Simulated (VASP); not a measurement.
# Si in VASP: single point with LDA

Aim: the single point of Si with LDA.

Everything below comes from runs of VASP 6.6.1. Logs are shortened: lines on timing, memory, paths and dates and some standing lists are left out, and cuts for length are marked.

### Step 1. The cell of the first run

The cell holds a slab with vacuum, 6 atoms: a = 3.820 Å, b = 3.820 Å, c = 22.752 Å, α = 90.00°, β = 90.00°, γ = 90.00°.

### Step 2. Single point, LDA

Input file POSCAR:

```
Si
1.0
    3.8197434381      0.0000000000      0.0000000000
    0.0000000000      3.8197434381      0.0000000000
    0.0000000000      0.0000000000     22.7524000000
Si
6
Direct
    0.7500000000      0.0000000000      0.3516109022
    0.2500000000      0.0000000000      0.4109665413
    0.2500000000      0.5000000000      0.4703221804
    0.7500000000      0.5000000000      0.5296778196
    0.7500000000      0.0000000000      0.5890334587
    0.2500000000      0.0000000000      0.6483890978
```

Input file INCAR.step1:

```
SYSTEM = Si
PREC = Accurate ; ENCUT = 520
EDIFF = 1E-7 ; ISMEAR = -1
SIGMA = 0.02 ; LREAL = .FALSE.
LASPH = .TRUE. ; NELM = 60
ALGO = Normal ; ISIF = 2
LWAVE = .FALSE. ; LCHARG = .TRUE.
LDIPOL = .TRUE. ; IDIPOL = 3
DIPOL = 0.5 0.5 0.500 ; GGA = CA
NBANDS = 21
```

Input file KPOINTS.step1:

```
Automatic mesh
0
G
  8 8 1
  0 0 0
```

Input file INCAR.step2:

```
SYSTEM = Si
PREC = Accurate ; ENCUT = 520
EDIFF = 1E-7 ; ISMEAR = -5
SIGMA = 0.02 ; LREAL = .FALSE.
LASPH = .TRUE. ; NELM = 60
ALGO = Normal ; ISIF = 2
LWAVE = .FALSE. ; LCHARG = .FALSE.
LDIPOL = .TRUE. ; IDIPOL = 3
DIPOL = 0.5 0.5 0.500 ; GGA = CA
LORBIT = 11 ; NEDOS = 2001
ICHARG = 11
```

Input file KPOINTS.step2:

```
Automatic mesh
0
G
  12 12 1
  0 0 0
```

Potentials or basis: VASP PAW LDA potentials, release 64 (Si).

Command:

```sh
> cat potpaw_LDA.64/Si/POTCAR > POTCAR
> cp INCAR.step1 INCAR
> cp KPOINTS.step1 KPOINTS
> mpirun -np 1 vasp_std > vasp.out
> cp INCAR.step2 INCAR
> cp KPOINTS.step2 KPOINTS
> mpirun -np 1 vasp_std > vasp.out
```

OUTCAR:

```text
SYSTEM = Si
   PREC = Accurate
   ENCUT = 520
   EDIFF = 1E-7
   ISMEAR = -5
   LREAL = .FALSE.
   LASPH = .TRUE.
   NELM = 60
   ISIF = 2
   GGA = CA
   LORBIT = 11
   ICHARG = 11

 ion  position               nearest neighbor table
   1  0.750  0.000  0.352-   2 2.34   2 2.34
   2  0.250  0.000  0.411-   1 2.34   3 2.34   3 2.34   1 2.34
   3  0.250  0.500  0.470-   2 2.34   2 2.34   4 2.34   4 2.34
   4  0.750  0.500  0.530-   5 2.34   5 2.34   3 2.34   3 2.34
   5  0.750  0.000  0.589-   4 2.34   6 2.34   4 2.34   6 2.34
   6  0.250  0.000  0.648-   5 2.34   5 2.34

  LATTYP: Found a simple tetragonal cell.
 ALAT       =     3.8197434381
 C/A-ratio  =     5.9565257114

  Lattice vectors:

 A1 = (   3.8197434381,   0.0000000000,   0.0000000000)
 A2 = (   0.0000000000,   3.8197434381,   0.0000000000)
 A3 = (   0.0000000000,   0.0000000000,  22.7524000000)

Analysis of symmetry for initial positions (statically):
=====================================================================
 Subroutine PRICEL returns:
 Original cell was already a primitive cell.

 Routine SETGRP: Setting up the symmetry group for a
 simple tetragonal supercell.

 Subroutine GETGRP returns: Found  8 space group operations
 (whereof  4 operations were pure point group operations)
 out of a pool of 16 trial point group operations.

The static configuration has the point symmetry C_2h.
 The point group associated with its full space group is D_2h.

Analysis of symmetry for dynamics (positions and initial velocities):
=====================================================================
 Subroutine PRICEL returns:
 Original cell was already a primitive cell.

 Routine SETGRP: Setting up the symmetry group for a
 simple tetragonal supercell.

 Subroutine GETGRP returns: Found  8 space group operations
 (whereof  4 operations were pure point group operations)
 out of a pool of 16 trial point group operations.

The dynamic configuration has the point symmetry C_2h.
 The point group associated with its full space group is D_2h.

 Subroutine INISYM returns: Found  8 space group operations
 (whereof  4 operations are pure point group operations),
 and found     1 'primitive' translations

----------------------------------------------------------------------------------------

                                     Primitive cell

  volume of cell :     331.9675

  direct lattice vectors                    reciprocal lattice vectors
     3.819743438  0.000000000  0.000000000     0.261797688  0.000000000  0.000000000
     0.000000000  3.819743438  0.000000000     0.000000000  0.261797688  0.000000000
     0.000000000  0.000000000 22.752400000     0.000000000  0.000000000  0.043951407

  length of vectors
     3.819743438  3.819743438 22.752400000     0.261797688  0.261797688  0.043951407

  position of ions in fractional coordinates (direct lattice)
     0.750000000  0.000000000  0.351610902
     0.250000000  0.000000000  0.410966541
     0.250000000  0.500000000  0.470322180
     0.750000000  0.500000000  0.529677820
     0.750000000  0.000000000  0.589033459
     0.250000000  0.000000000  0.648389098

  ion indices of the primitive-cell ions
   primitive index   ion index
                 1           1
                 2           2
                 3           3
                 4           4
                 5           5
                 6           6

----------------------------------------------------------------------------------------

 KPOINTS: Automatic mesh

Automatic generation of k-mesh.
 Grid dimensions read from file:
 generate k-points for:   12   12    1

 Generating k-lattice:

  Cartesian coordinates                     Fractional coordinates (reciprocal lattice)
     0.021816474  0.000000000  0.000000000     0.083333333  0.000000000  0.000000000
     0.000000000  0.021816474  0.000000000     0.000000000  0.083333333  0.000000000
     0.000000000  0.000000000  0.043951407     0.000000000  0.000000000  1.000000000

  Length of vectors
     0.021816474  0.021816474  0.043951407

  Shift w.r.t. Gamma in fractional coordinates (k-lattice)
     0.000000000  0.000000000  0.000000000

 TETIRR: Found    432 inequivalent tetrahedra from      864

 Subroutine IBZKPT returns following result:
 ===========================================

 Found     49 irreducible k-points:

 Following reciprocal coordinates:
            Coordinates               Weight
  0.000000  0.000000  0.000000      1.000000
  0.083333  0.000000  0.000000      2.000000
  0.000000  0.083333  0.000000      2.000000
  0.166667  0.000000  0.000000      2.000000
  0.000000  0.166667  0.000000      2.000000
  0.250000  0.000000  0.000000      2.000000
[... 16 lines left out ...]
  0.500000  0.083333  0.000000      2.000000
 -0.083333  0.500000  0.000000      2.000000
 [... further k-points ...]
   k-points           NKPTS =     49   k-points in BZ     NKDIM =     49   number of bands    NBANDS=     16
   number of dos      NEDOS =   2001   number of ions     NIONS =      6
   total plane-waves  NPLWV = 141120
   dimension x,y,z NGX =    28 NGY =   28 NGZ =  180
   dimension x,y,z NGXF=    56 NGYF=   56 NGZF=  360
   ions per type =               6
   NGX,Y,Z   is equivalent  to a cutoff of  12.19, 12.19, 13.15 a.u.
   NGXF,Y,Z  is equivalent  to a cutoff of  24.37, 24.37, 26.30 a.u.
 SYSTEM =  Si
   PREC   = accura    normal or accurate (medium, high low for compatibility)
   ISTART =      0    job   : 0-new  1-cont  2-samecut
   ICHARG =     11    charge: 1-file 2-atom 10-const
   ISPIN  =      1    spin polarized calculation?
   LNONCOLLINEAR =      F non collinear calculations
   LSORBIT =      F    spin-orbit coupling
   LASPH  =      T    aspherical Exc in radial PAW
   ENCUT  =  520.0 eV  38.22 Ry    6.18 a.u.   7.10  7.10 42.30*2*pi/ulx,y,z
   NELM   =     60;   NELMIN=  2; NELMDL=  0     # of ELM steps
   EDIFF  = 0.1E-06   stopping-criterion for ELM
   LREAL  =      F    real-space projection
   EDIFFG = 0.1E-05   stopping-criterion for IOM
   NSW    =      0    number of steps for IOM
   IBRION =     -1    ionic relax: 0-MD 1-quasi-New 2-CG
   NFREE  =      0    steps in history (QN), initial steepest desc. (CG)
   ISIF   =      2    stress and relaxation
   ISYM   =      2    0-nonsym 1-usesym 2-fastsym
   POTIM  = 0.5000    time-step for ionic-motion
   TEBEG  =    0.0;   TEEND  =   0.0 temperature during run
   PSTRESS=    0.0 pullay stress
   NELECT =      24.0000    total number of electrons
   NUPDOWN=      -1.0000    fix difference up-down
   EMIN   =  10.00;   EMAX   =-10.00  energy-range for DOS
   EFERMI =   0.00;   METHOD = LEGACY
   ISMEAR =    -5;   SIGMA  =   0.02  broadening in eV -4-tet -1-fermi 0-gaus
   EFERMI_NEDOS =   21; number of points for ismear=-14 and -15
   IALGO  =     38    algorithm
   IMIX   =      4    mixing-type and parameters
     AMIX     =   0.40;   BMIX     =  1.00
     AMIX_MAG =   1.60;   BMIX_MAG =  1.00
  volume/ion in A,a.u.               =      55.33       373.37
  Fermi-wavevector in a.u.,A,eV,Ry     =   0.681993  1.288780  6.328270  0.465115
  Thomas-Fermi vector in A             =   1.760937
   LORBIT       =     11    0 simple, 1 ext, 2 COOP (PROOUT), +10 PAW based schemes
   GGA     = CA    functional components
   LHFCALC =     F    Hartree Fock is set to
   AEXX    =    0.0000 exact exchange contribution
   IVDW    =     0    specifies the selected vdW correction
   LEPSILON=     F    determine dielectric tensor
   LRPA    =     F    only Hartree local field effects (RPA)
 non-spin polarized calculation
 Fermi weights with tetrahedron method with Bloechl corrections
  energy-cutoff  :      520.00
  volume of cell :      331.97
 maximum number of plane-waves:      8980

 number of electron      24.0000000 magnetization

 dipolmoment           0.000000      0.000000      0.000000 electrons x Angstroem

 Free energy of the ion-electron system (eV)
  ---------------------------------------------------
  ext. energy  EPLUGINS =         0.00000000
  ---------------------------------------------------
  free energy    TOTEN  =       -31.51598431 eV

  energy without entropy =      -31.51598431  energy(sigma->0) =      -31.51598431

 E-fermi :  -1.4725     XC(G=0):  -4.3069

 val. band max:       -1.4300402233   @ k =   0.5000   0.3333   0.0000
 cond. band min:      -1.5076261784   @ k =  -0.1667   0.5000   0.0000
 fundamental gap:     -0.0775859550
 Fermi energy:        -1.4725006461

 k-point     1 :       0.0000    0.0000    0.0000
  band No.  band energies     occupation
      1     -12.8988      2.00000
      2     -11.6626      2.00000
      3      -9.8449      2.00000
      4      -7.5403      2.00000
      5      -4.8970      2.00000
      6      -3.7773      2.00000
[... 8 lines left out ...]
     15       0.2612      0.00000
     16       0.8192      0.00000

 k-point     2 :       0.0833    0.0000    0.0000
  band No.  band energies     occupation
      1     -12.8389      2.00000
      2     -11.6077      2.00000
      3      -9.7808      2.00000
      4      -7.5784      2.00000
      5      -5.0251      2.00000
      6      -4.1412      2.00000
[... 8 lines left out ...]
     15       0.3151      0.00000
     16       1.1349      0.00000
[... 387 lines left out ...]
      5      -7.3241      2.00000
      6      -7.3241      2.00000
[... 8 lines left out ...]
     15       1.5685      0.00000
     16       1.5685      0.00000

 k-point    24 :      -0.0833    0.5000    0.0000
  band No.  band energies     occupation
      1     -11.0724      2.00000
      2     -10.7286      2.00000
      3     -10.5009      2.00000
      4      -7.7092      2.00000
      5      -6.9965      2.00000
      6      -5.7867      2.00000
[... 8 lines left out ...]
     15       1.7001      0.00000
     16       1.7273      0.00000

 [... further k-points ...]

------------------------ aborting loop because EDIFF is reached ----------------------------------------

 vacuum level on the upper side and lower side of the slab       (xc-potential included)        -0.042        -0.042

  FORCE on cell =-STRESS in cart. coord.  units (eV):
  Direction    XX          YY          ZZ          XY          YZ          ZX
  --------------------------------------------------------------------------------------
  -------------------------------------------------------------------------------------
  Total       -1.1825566     -3.6050641     -0.5466967      0.0000000      0.0000000      0.0000000
  in kB       -5.7073816    -17.3991477     -2.6385262      0.0000000      0.0000000      0.0000000
  external PRESSURE =      -8.5816852 kB  Pullay stress =       0.0000000 kB

 VOLUME and BASIS-vectors are now :
 -----------------------------------------------------------------------------
  energy-cutoff  :      520.00
  volume of cell :      331.97
      direct lattice vectors                 reciprocal lattice vectors
     3.819743438  0.000000000  0.000000000     0.261797688  0.000000000  0.000000000
     0.000000000  3.819743438  0.000000000     0.000000000  0.261797688  0.000000000
     0.000000000  0.000000000 22.752400000     0.000000000  0.000000000  0.043951407

 POSITION                                       TOTAL-FORCE (eV/Angst)
 -----------------------------------------------------------------------------------
      2.86481      0.00000      7.99999        -0.000000      0.000000      0.166709
      0.95494      0.00000      9.35048         0.000000      0.000000     -0.179251
      0.95494      1.90987     10.70096        -0.000000     -0.000000      0.077878
      2.86481      1.90987     12.05144        -0.000000      0.000000     -0.077878
      2.86481      0.00000     13.40192        -0.000000      0.000000      0.179251
      0.95494      0.00000     14.75241         0.000000      0.000000     -0.166709
 -----------------------------------------------------------------------------------
    total drift:                               -0.000000      0.000000      0.000000

  FREE ENERGIE OF THE ION-ELECTRON SYSTEM (eV)
  ---------------------------------------------------
  free  energy   TOTEN  =       -31.5159843053 eV

  energy  without entropy=      -31.5159843053  energy(sigma->0) =      -31.51598431

 vacuum level on the upper side and lower side of the slab         3.961         3.961

 total charge

# of ion       s       p       d       tot
------------------------------------------
    1        0.866   0.731   0.000   1.597
    2        0.772   0.938   0.000   1.710
    3        0.778   0.921   0.000   1.699
    4        0.778   0.921   0.000   1.699
    5        0.772   0.938   0.000   1.710
    6        0.866   0.731   0.000   1.597
--------------------------------------------------
tot          4.834   5.178   0.000  10.012
```

Wall time 10 min (1 thread of Intel Xeon Platinum 8375C at 2.90GHz (Ice Lake), shared host); peak memory 0.36 GiB.

What came out:

| Item | Value |
| --- | --- |
| Valence electrons inside the program's atomic spheres | Si 1.60, 1.71, 1.70 (each value once) |
